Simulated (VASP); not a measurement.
# CrHS2 (R-3m) in VASP: further runs, part 2 of 2

VASP 6.6.1.

### Step 3. Single point, r2SCAN, collinear spin, antiferromagnetic start

POSCAR reads:

```
CrHS2
1.0
    0.0000000000     -5.8046083700      0.0000000000
   -3.3512936300      0.0000000000      0.0000000000
    0.0000000000      1.9348664100     -6.1260568000
H Cr S
2 2 4
Direct
    0.0000000000      0.5000000000      0.5000000000
    0.5000000000      0.0000000000      0.5000000000
    0.0000000000      0.0000000000      0.0000000000
    0.5000000000      0.5000000000      0.0000000000
    0.7338000000      0.0000000000      0.2014000000
    0.2338000000      0.5000000000      0.2014000000
    0.7662000000      0.5000000000      0.7986000000
    0.2662000000      0.0000000000      0.7986000000
```

INCAR.step1 reads:

```
ALGO = Normal
EDIFF = 1E-4
ENCUT = 520
GGA = PE
ISMEAR = -5
ISPIN = 2
LASPH = True
LCHARG = False
LMAXMIX = 4
LREAL = False
LWAVE = True
MAGMOM = 0 0 3 -3 0 0 0 0
NBANDS = 39
NELM = 150
PREC = Accurate
SIGMA = 0.0124
```

INCAR.step2 reads:

```
ALGO = Normal
EDIFF = 1E-7
ENCUT = 520
ISIF = 2
ISMEAR = -1
ISPIN = 2
ISTART = 1
LASPH = True
LCHARG = False
LMAXMIX = 4
LMIXTAU = True
LORBIT = 11
LREAL = False
LWAVE = False
MAGMOM = 0 0 3 -3 0 0 0 0
METAGGA = R2SCAN
NBANDS = 39
NELM = 150
PREC = Accurate
SIGMA = 0.0124
```

KPOINTS reads:

```
k-points
0
Gamma
  3 5 3
```

Potentials or basis: VASP PAW PBE potentials, release 64 (H, Cr_pv, S).

Launch:

```
$ cat potpaw_PBE.64/H/POTCAR potpaw_PBE.64/Cr_pv/POTCAR potpaw_PBE.64/S/POTCAR > POTCAR
$ cp INCAR.step1 INCAR
$ mpirun -np 1 vasp_std > vasp.out
$ cp INCAR.step2 INCAR
$ mpirun -np 1 vasp_std > vasp.out
```

OUTCAR:

```text
EDIFF = 1E-7
   ENCUT = 520
   ISIF = 2
   ISMEAR = -1
   ISPIN = 2
   ISTART = 1
   LASPH = True
   LORBIT = 11
   LREAL = False
   METAGGA = R2SCAN
   NELM = 150
   PREC = Accurate

 ion  position               nearest neighbor table
   1  0.000  0.500  0.500-
   2  0.500  0.000  0.500-
   3  0.000  0.000  0.000-   5 2.29   8 2.29   7 2.29   6 2.29   6 2.29   7 2.29
   4  0.500  0.500  0.000-   6 2.29   7 2.29   5 2.29   8 2.29   5 2.29   8 2.29
   5  0.734  0.000  0.201-   3 2.29   4 2.29   4 2.29
   6  0.234  0.500  0.201-   4 2.29   3 2.29   3 2.29
   7  0.766  0.500  0.799-   4 2.29   3 2.29   3 2.29
   8  0.266  0.000  0.799-   3 2.29   4 2.29   4 2.29

  LATTYP: Found a simple monoclinic cell.
 ALAT       =     5.8046083700
 B/A-ratio  =     0.5773505147
 C/A-ratio  =     1.1067672678
 COS(beta)  =    -0.3011769666

  Lattice vectors:

 A1 = (   0.0000000000,  -5.8046083700,   0.0000000000)
 A2 = (  -3.3512936300,   0.0000000000,   0.0000000000)
 A3 = (   0.0000000000,   1.9348664100,  -6.1260568000)

Analysis of symmetry for initial positions (statically):
=====================================================================
 Subroutine PRICEL returns following result:

  LATTYP: Found a trigonal (rhomboedric) cell.
 ALAT       =     6.4243521085
 COS(alpha) =     0.8639381741
[... 12 lines left out ...]
 Subroutine GETGRP returns: Found  4 space group operations
 (whereof  4 operations were pure point group operations)
 out of a pool of  4 trial point group operations.

The static configuration has the point symmetry C_2h.

Analysis of symmetry for dynamics (positions and initial velocities):
=====================================================================
 Subroutine PRICEL returns following result:

  LATTYP: Found a trigonal (rhomboedric) cell.
 ALAT       =     6.4243521085
 COS(alpha) =     0.8639381741
[... 12 lines left out ...]
 Subroutine GETGRP returns: Found  4 space group operations
 (whereof  4 operations were pure point group operations)
 out of a pool of  4 trial point group operations.

The dynamic configuration has the point symmetry C_2h.

Analysis of structural, dynamic, and magnetic symmetry:
=====================================================================
 Subroutine PRICEL returns following result:

  LATTYP: Found a trigonal (rhomboedric) cell.
 ALAT       =     6.4243521085
 COS(alpha) =     0.8639381741
[... 12 lines left out ...]
 Subroutine GETGRP returns: Found  4 space group operations
 (whereof  4 operations were pure point group operations)
 out of a pool of  4 trial point group operations.

The overall configuration has the point symmetry C_2h.

 Subroutine INISYM returns: Found  4 space group operations
 (whereof  4 operations are pure point group operations),
 and found     2 'primitive' translations

----------------------------------------------------------------------------------------

                                     Primitive cell

  volume of cell :      59.5849

  direct lattice vectors                    reciprocal lattice vectors
[... 88 lines left out ...]
   ISYM   =      2    0-nonsym 1-usesym 2-fastsym
   POTIM  = 0.5000    time-step for ionic-motion
   TEBEG  =    0.0;   TEEND  =   0.0 temperature during run
   PSTRESS=    0.0 pullay stress
   NELECT =      50.0000    total number of electrons
   NUPDOWN=      -1.0000    fix difference up-down
   EMIN   =  10.00;   EMAX   =-10.00  energy-range for DOS
   EFERMI =   0.00;   METHOD = LEGACY
   ISMEAR =    -1;   SIGMA  =   0.01  broadening in eV -4-tet -1-fermi 0-gaus
   EFERMI_NEDOS =   21; number of points for ismear=-14 and -15
   IALGO  =     38    algorithm
   IMIX   =      4    mixing-type and parameters
     AMIX     =   0.40;   BMIX     =  1.00
     AMIX_MAG =   1.60;   BMIX_MAG =  1.00
  volume/ion in A,a.u.               =      14.90       100.52
  Fermi-wavevector in a.u.,A,eV,Ry     =   1.225583  2.316016 20.436678  1.502053
  Thomas-Fermi vector in A             =   2.360615
   LORBIT       =     11    0 simple, 1 ext, 2 COOP (PROOUT), +10 PAW based schemes
   METAGGA = R2SCAN    functional components
   LHFCALC =     F    Hartree Fock is set to
   AEXX    =    0.0000 exact exchange contribution
   IVDW    =     0    specifies the selected vdW correction
   LEPSILON=     F    determine dielectric tensor
   LRPA    =     F    only Hartree local field effects (RPA)
 spin polarized calculation
  energy-cutoff  :      520.00
  volume of cell :      119.17
 maximum number of plane-waves:      3235
 NGX is ok and might be reduce to    48
   NGX = 21   NGY = 13   NGZ = 23

 number of electron      49.9999982 magnetization      -0.0000000

 number of electron      49.9999982 magnetization       0.0000000

 Free energy of the ion-electron system (eV)
  ---------------------------------------------------
  ext. energy  EPLUGINS =         0.00000000
  ---------------------------------------------------
  free energy    TOTEN  =       -68.86235304 eV

  energy without entropy =      -68.86083448  energy(sigma->0) =      -68.86159376

 E-fermi :   4.3112     XC(G=0): -10.6519

 val. band max:        4.2818951467   @ k =   0.3333   0.2000   0.3333
 cond. band min:       4.3143507037   @ k =   0.0000   0.0000   0.0000
 fundamental gap:      0.0324555569
 Fermi energy:         4.3111830589

 spin component 1

 k-point     1 :       0.0000    0.0000    0.0000
  band No.  band energies     occupation
      1     -41.3742      1.00000
      2     -41.3316      1.00000
      3     -41.2677      1.00000
      4     -38.0507      1.00000
      5     -38.0498      1.00000
      6     -37.8889      1.00000
[... 589 lines left out ...]
     36      10.9996      0.00000
     37      11.5813      0.00000
 Fermi energy:         4.3111830589

 spin component 2

 k-point     1 :       0.0000    0.0000    0.0000
  band No.  band energies     occupation
      1     -41.3742      1.00000
      2     -41.3316      1.00000
      3     -41.2677      1.00000
      4     -38.0507      1.00000
      5     -38.0498      1.00000
      6     -37.8889      1.00000
[... 589 lines left out ...]
     36      10.9996      0.00000
     37      11.5813      0.00000
 [bands above 37 left out]

------------------------ aborting loop because EDIFF is reached ----------------------------------------

  FORCE on cell =-STRESS in cart. coord.  units (eV):
  Direction    XX          YY          ZZ          XY          YZ          ZX
  --------------------------------------------------------------------------------------
  -------------------------------------------------------------------------------------
  Total        3.1989827      3.3247379      6.8054156      0.0000000     -1.2558198      0.0000000
  in kB       43.0086738     44.6993877     91.4953052      0.0000000    -16.8838500      0.0000000
  external PRESSURE =      59.7344556 kB  Pullay stress =       0.0000000 kB

 VOLUME and BASIS-vectors are now :
 -----------------------------------------------------------------------------
  energy-cutoff  :      520.00
  volume of cell :      119.17
      direct lattice vectors                 reciprocal lattice vectors
     0.000000000 -5.804608370  0.000000000     0.000000000 -0.172276911 -0.054412295
    -3.351293630  0.000000000  0.000000000    -0.298392236  0.000000000  0.000000000
     0.000000000  1.934866410 -6.126056800     0.000000000  0.000000000 -0.163237141

 POSITION                                       TOTAL-FORCE (eV/Angst)
 -----------------------------------------------------------------------------------
     -1.67565      0.96743     -3.06303         0.000000      0.000000      0.000000
      0.00000     -1.93487     -3.06303         0.000000      0.000000     -0.000000
      0.00000      0.00000      0.00000         0.000000      0.000000      0.000000
     -1.67565     -2.90230      0.00000         0.000000      0.000000      0.000000
      0.00000     -3.86974     -1.23379        -0.000000      0.000000     -1.921169
     -1.67565     -0.96744     -1.23379        -0.000000      0.000000     -1.921169
     -1.67565     -2.90231     -4.89227         0.000000     -0.000000      1.921169
      0.00000     -0.00000     -4.89227        -0.000000     -0.000000      1.921169
 -----------------------------------------------------------------------------------
    total drift:                                0.000000      0.000000     -0.000000

  FREE ENERGIE OF THE ION-ELECTRON SYSTEM (eV)
  ---------------------------------------------------
  free  energy   TOTEN  =       -68.8623530374 eV

  energy  without entropy=      -68.8608344782  energy(sigma->0) =      -68.86159376

 total charge

# of ion       s       p       d       tot
------------------------------------------
    1        0.354   0.002   0.000   0.357
    2        0.354   0.002   0.000   0.357
    3        0.503   6.369   4.172  11.044
    4        0.503   6.369   4.172  11.044
    5        1.350   2.387   0.000   3.737
    6        1.350   2.387   0.000   3.737
    7        1.350   2.387   0.000   3.737
    8        1.350   2.387   0.000   3.737
--------------------------------------------------
tot          7.115  22.291   8.344  37.749

 magnetization (x)

# of ion       s       p       d       tot
------------------------------------------
    1       -0.275  -0.001   0.000  -0.276
    2        0.275   0.001   0.000   0.276
    3        0.057   0.037   2.480   2.573
    4       -0.057  -0.037  -2.480  -2.573
    5        0.001   0.033   0.000   0.034
    6       -0.001  -0.033   0.000  -0.034
    7       -0.001  -0.033   0.000  -0.034
    8        0.001   0.033   0.000   0.034
--------------------------------------------------
tot          0.000   0.000   0.000   0.000
```

Wall time 5.3 min (1 thread of Intel Xeon 6975P-C (Granite Rapids), shared host); peak memory 0.36 GiB.

Results:

| Property | Result |
| --- | --- |
| Free energy | -68.8624 eV |
| Pressure | 6.0 GPa |
| Largest force | 1.921 eV/Å |
| Band gap on the k mesh | zero (filled and empty bands overlap) |
| Net moment | 0.00 μB per cell |
| Site moments | H -0.28, +0.28; Cr +2.57, -2.57; S +0.03, -0.03 (each value once) μB |
| Valence electrons inside the program's atomic spheres | H 0.36; Cr 11.04; S 3.74 |

Forces in eV/Å, atoms in the order of the input:
```
H    0.000  0.000  0.000
H    0.000  0.000  0.000
Cr   0.000  0.000  0.000
Cr   0.000  0.000  0.000
S    0.000  0.000 -1.921
S    0.000  0.000 -1.921
S    0.000  0.000  1.921
S    0.000  0.000  1.921
```

Stress tensor (GPa, compression positive):
```
 4.30  0.00  0.00
 0.00  4.47 -1.69
 0.00 -1.69  9.15
```

Levels at points of the mesh, in eV from the Fermi level:
Spin up:
```csv
k point,band 22,band 23,band 24,band 25,band 26,band 27,band 28,band 29
"(0.00, 0.00, 0.00)",-0.97,-0.37,0.00,0.15,0.17,1.48,1.81,2.03
```
Spin down:
```
           k point  band 23  band 24  band 25  band 26  band 27  band 28
(0.00, 0.00, 0.00)    -0.37     0.00     0.15     0.17     1.48     1.81
```

Caveat: the k points lie up to 0.38 Å⁻¹ apart; the antiferromagnetic order is the one typed at the start, and another may lie lower; the PAW data sets were made with another functional, which shifts forces and pressure a little. With open d or f shells a metallic result of r2SCAN can be an artefact of self-interaction; +U or a hybrid may open a gap.

The gap in the log of VASP goes by the Fermi energy; the results here count the filled bands.